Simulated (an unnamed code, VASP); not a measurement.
**One calculation of In3Sb, two programs**

```xyz
4
Lattice="0.0000 3.4800 3.4800 3.4800 0.0000 3.4800 3.4800 3.4800 0.0000" Properties=species:S:1:pos:R:3 pbc="T T T"
Sb    0.0000    0.0000    0.0000
In    3.4800    3.4800    3.4800
In    1.7400    1.7400    1.7400
In    5.2200    5.2200    5.2200
```

Alike in both runs: task relaxation of cell and atoms; functional PBE; k mesh 9 × 9 × 9; occupations fermi-dirac, width 0.05 eV; no spin polarisation.

|  | VASP | unnamed code |
| --- | --- | --- |
| version | VASP 6.6.1 | unnamed code |
| potentials or method | VASP PAW PBE potentials, release 64 (Sb, In_d) | PAW with the unnamed code's default frozen-core files, scalar-relativistic |
| plane-wave cutoff (eV) | 600 | 420 |
| valence electrons in the cell | 44 | 54 |

The unnamed code gave:

```
relaxed volume (Å³/atom)                                     : 28.20
relaxed cell length with the largest relative difference (Å) : 5.424
```

Task: Which values does VASP return?

Result: Relaxed volume (Å³/atom): 28.19; relaxed cell length with the largest relative difference (Å): 5.423.

VASP's potentials hold 44 valence electrons a cell and the unnamed code's 54, so a difference there can come from the potentials and not from the codes.

Spin-orbit coupling is off throughout. Noted on VASP's run: the volume moved by over 15 %.
